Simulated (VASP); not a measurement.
A run of VASP 6.6.1:

File INCAR:

```
SYSTEM = TePtS3
PREC = Accurate
ENCUT = 600
EDIFF = 1E-6
ISMEAR = 0
SIGMA = 0.1
LREAL = .FALSE.
LASPH = .TRUE.
NELM = 100
ALGO = Normal
ISIF = 3
LWAVE = .FALSE.
LCHARG = .FALSE.
GGA = PE
IBRION = 2
NSW = 100
EDIFFG = -0.01
```

KPOINTS

```
regular mesh
0
G
  8 8 8
  0 0 0
```

The input POSCAR:

```
TePtS3
1.0
    4.7088368237      0.0000000000      0.0000000000
    0.0000000000      4.7088368237      0.0000000000
    0.0000000000      0.0000000000      4.7088368237
Te Pt S
1 1 3
Direct
    0.0000000000      0.0000000000      0.0000000000
    0.5000000000      0.5000000000      0.5000000000
    0.5000000000      0.0000000000      0.5000000000
    0.0000000000      0.5000000000      0.5000000000
    0.5000000000      0.5000000000      0.0000000000
```

Potentials or basis: VASP PAW PBE potentials, release 64 (Te, Pt, S).

Launch:

```bash
$ cat potpaw_PBE.64/Te/POTCAR potpaw_PBE.64/Pt/POTCAR potpaw_PBE.64/S/POTCAR > POTCAR
$ mpirun -np 1 vasp_std > vasp.out
```

Hardware: 1 thread of Intel(R) Xeon(R) Platinum 8488C (Sapphire Rapids), with other jobs on the host.

Question: How long does it take, and how much memory?

Answer: It took 62 s on 1 thread of Intel(R) Xeon(R) Platinum 8488C (Sapphire Rapids), on a shared host, peak memory 0.3 GiB. Counts: scf iterations 14, k points 35, ion steps 1.
